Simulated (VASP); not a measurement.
Set up this calculation in VASP 6.6.1, as the native input.

- Task: relaxation of shape and atoms at fixed volume
- Functional: PBE
- Potentials or basis: VASP PAW PBE potentials, release 64 (Sn_d, Ge_d, O)
- Cutoff: 600 eV
- k mesh: 8 × 8 × 6
- Occupations: gaussian, width 0.02 eV
- Spin: no spin polarisation
- Dipole correction: no
- Further INCAR settings: ALGO = Normal; EDIFF = 1e-06; IBRION = 2; EDIFFG = -0.01; NSW = 50; ISIF = 4

The structure of SnGeO2 lies in POSCAR:

```
SnGeO2
1.0
    3.7104325284      0.0000000000      0.0000000000
    0.0000000000      3.7104325284      0.0000000000
    0.0000000000      0.0000000000      4.7587644253
Sn Ge O
1 1 2
Direct
    0.5000000000      0.5000000000      0.2405360000
    0.0000000000      0.0000000000      0.7829190000
    0.0000000000      0.5000000000      0.9882720000
    0.5000000000      0.0000000000      0.9882720000
```

One way to write it, as run:

INCAR

```
SYSTEM = SnGeO2
PREC = Accurate
ENCUT = 600
EDIFF = 1E-6
ISMEAR = 0
SIGMA = 0.02
LREAL = .FALSE.
LASPH = .TRUE.
NELM = 60
ALGO = Normal
ISIF = 4
LWAVE = .FALSE.
LCHARG = .FALSE.
GGA = PE
IBRION = 2
NSW = 50
EDIFFG = -0.01
```

KPOINTS

```
regular mesh
0
G
  8 8 6
  0 0 0
```

Potentials or basis: VASP PAW PBE potentials, release 64 (Sn_d, Ge_d, O).

Launch:

```sh
$ cat potpaw_PBE.64/Sn_d/POTCAR potpaw_PBE.64/Ge_d/POTCAR potpaw_PBE.64/O/POTCAR > POTCAR
$ mpirun -np 1 vasp_std > vasp.out
```

Results of the run:

```yaml
Energy_gained_by_relaxing: 4.3 meV/atom
Ionic_steps: 5
Pressure_after_relaxing: 0.7 GPa
Largest_force_after_relaxing: 0.010 eV/Å
Band_gap_on_the_k_mesh: 0.81 eV (least direct gap 2.03 eV)
```

Caveat: spin-orbit coupling is left out, which moves the levels of the heavy elements.

Wall time 5.7 min on 1 thread of Intel(R) Xeon(R) Platinum 8488C (Sapphire Rapids), on a shared host, peak memory 0.27 GiB.
